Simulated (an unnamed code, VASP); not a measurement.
## In4P5: VASP beside the unnamed code

```
P In
1.0
     4.21440    0.00000    0.00000
     0.00000    4.21440    0.00000
     0.00000    0.00000   26.92014
P In
5 4
Direct
  0.00000 0.50000 0.27860
  0.50000 0.00000 0.38930
  0.00000 0.50000 0.50000
  0.50000 0.00000 0.61070
  0.00000 0.50000 0.72140
  0.50000 0.50000 0.33395
  0.00000 0.00000 0.44465
  0.50000 0.50000 0.55535
  0.00000 0.00000 0.66605
```

Alike in both runs: task single point; functional PBE; k mesh 8 × 8 × 1; occupations methfessel-paxton of order 1, width 0.2 eV; no spin polarisation.

|  | VASP | unnamed code |
| --- | --- | --- |
| version | VASP 6.6.1 | unnamed code |
| potentials or method | VASP PAW PBE potentials, release 64 (P, In_d) | scalar-relativistic, plane waves, PAW |
| plane-wave cutoff (eV) | 520 | 420 |
| valence electrons in the cell | 77 | 77 |

```tsv
	VASP	unnamed code	unnamed code less VASP
gap on the k mesh at the Fermi level (eV)	none	none	-
rms of the force components (eV/Å)	0.146	0.145	-0.0013
```

A gap of «none» marks a metal or a gap that the smearing closes.

Time and hardware:

- unnamed code: 62 s of wall time on 1 thread of an Intel Xeon at 2.7 GHz, started by `dft run input.yaml --threads 1 --pin off --max-ram 2560MiB --backend cpu --events-out ev --progress --plain --runs-dir out`.

Each run was timed once on a shared host, so it is rough. A time includes anything else that the run computed. The unnamed code was a development build. These times show the scale of the cost.
